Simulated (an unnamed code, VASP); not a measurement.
**One calculation of NaHgH2, two programs**

INCAR

```
PREC = Accurate
ENCUT = 600
EDIFF = 1E-6
ISMEAR = 0
SIGMA = 0.1
LREAL = False
LASPH = True
NELM = 80
ALGO = Normal
ISIF = 3
LWAVE = False
LCHARG = False
GGA = PE
IBRION = 2
NSW = 100
EDIFFG = -0.01
```

File KPOINTS:

```
regular mesh
0
Gamma
  16 16 8
```

The input POSCAR:

```
NaHgH2
1.0
    3.0599564300      0.0000000000      0.0000000000
    0.0000000000      3.0599564300      0.0000000000
    0.0000000000      0.0000000000      6.1199128500
Na Hg H
1 1 2
Direct
    0.0000000000      0.0000000000      0.5000000000
    0.0000000000      0.0000000000      0.0000000000
    0.5000000000      0.5000000000      0.2500000000
    0.5000000000      0.5000000000      0.7500000000
```

Input for the unnamed code:

```yaml
crystal:
  lattice:
    - [3.05995643, 0.0, 0.0]
    - [0.0, 3.05995643, 0.0]
    - [0.0, 0.0, 6.11991285]
  atoms:
    - { symbol: Na, position: [0.0, 0.0, 0.5] }
    - { symbol: Hg, position: [0.0, 0.0, 0.0] }
    - { symbol: H, position: [0.5, 0.5, 0.25] }
    - { symbol: H, position: [0.5, 0.5, 0.75] }
basis:
  ecutwfc: 420
kpoints:
  mp_grid: { grid: [16, 16, 8] }
hamiltonian:
  xc: pbe
scf:
  occupations: { method: gaussian, width: 0.1 }
output:
  forces: true
  stress: true
  eigenvalues: true
relax:
  adjacent_minimum: "off"
  f_tol: 0.01
  max_steps: 80
  cell: { stress_tol: 0.05 }
```

Alike in both runs: task relaxation of cell and atoms; functional PBE; k mesh 16 × 16 × 8; occupations gaussian, width 0.1 eV; no spin polarisation.

```csv
,VASP,unnamed code
version,VASP 6.6.1,unnamed code
potentials or method,"VASP PAW PBE potentials, release 64 (Na_pv, Hg, H), cutoff 600 eV","scalar-relativistic, plane waves, PAW"
valence electrons in the cell,21,31
```

VASP gave:

```
gap on the k mesh at the Fermi level, each at its own relaxed structure (eV)  : none
relaxed volume (Å³/atom)                                                      : 20.13
relaxed length of the cell vector where the two differ most in proportion (Å) : 3.627
```

Task: Which values does the unnamed code return?

Result: gap on the k mesh at the Fermi level, each at its own relaxed structure (eV): none; relaxed volume (Å³/atom): 21.06; relaxed length of the cell vector where the two differ most in proportion (Å): 3.704.

A gap of «none» marks a metal or a gap that the smearing closes. VASP's potentials hold 21 valence electrons a cell and the unnamed code's 31, so a difference there can come from the potentials and not from the codes.

Spin-orbit coupling is off throughout. Noted on VASP's run: the volume moved by over 15 %.

Cost of the runs:

- unnamed code: 5.0 min of wall time on 1 thread of an AMD EPYC 7R43 (Zen 3), started by `dft run input.yaml --threads 1 --pin off --max-ram 2048MiB --backend cpu --events-out ev --progress --plain --runs-dir out`.

Each run was timed once on a shared host, so it is rough. The unnamed code's time covers its whole relaxation, of 21 steps. The unnamed code was a development build. These times show the scale of the cost.
